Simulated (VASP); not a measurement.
Here is a VASP 6.6.1 calculation.

The input INCAR:

```
SYSTEM = AlNi
ALGO = Normal
EDIFF = 1E-6
ENCUT = 600
GGA = PE
GGA_COMPAT = .FALSE.
ISIF = 2
ISMEAR = 0
LASPH = .TRUE.
LCHARG = .FALSE.
LREAL = .FALSE.
LWAVE = .FALSE.
NBANDS = 14
NELM = 120
PREC = Accurate
SIGMA = 0.1
```

File KPOINTS:

```
k-points
0
G
  14 14 14
  0 0 0
```

POSCAR

```
AlNi
1.0
    2.8927730640      0.0000000000      0.0000000000
    0.0000000000      2.8927730640      0.0000000000
    0.0000000000      0.0000000000      2.8927730640
Ni Al
1 1
Direct
    0.0000000000      0.0000000000      0.0000000000
    0.5000000000      0.5000000000      0.5000000000
```

Potentials or basis: VASP PAW PBE potentials, release 64 (Ni, Al).

Command:

```sh
$ cat potpaw_PBE.64/Ni/POTCAR potpaw_PBE.64/Al/POTCAR > POTCAR
$ mpirun -np 1 vasp_std > vasp.out
```

(1) Predict the band gap on the k mesh.

(2) What does it give for the pressure?

Results:

(1) zero (an odd number of electrons rules out a gap without spin polarisation).

(2) 0.0 GPa.

Cost: the PBE single point behind this (2 atoms in its input) needed 41 s of wall time on one MPI rank of Intel Xeon 8481C. The host was shared with other jobs.
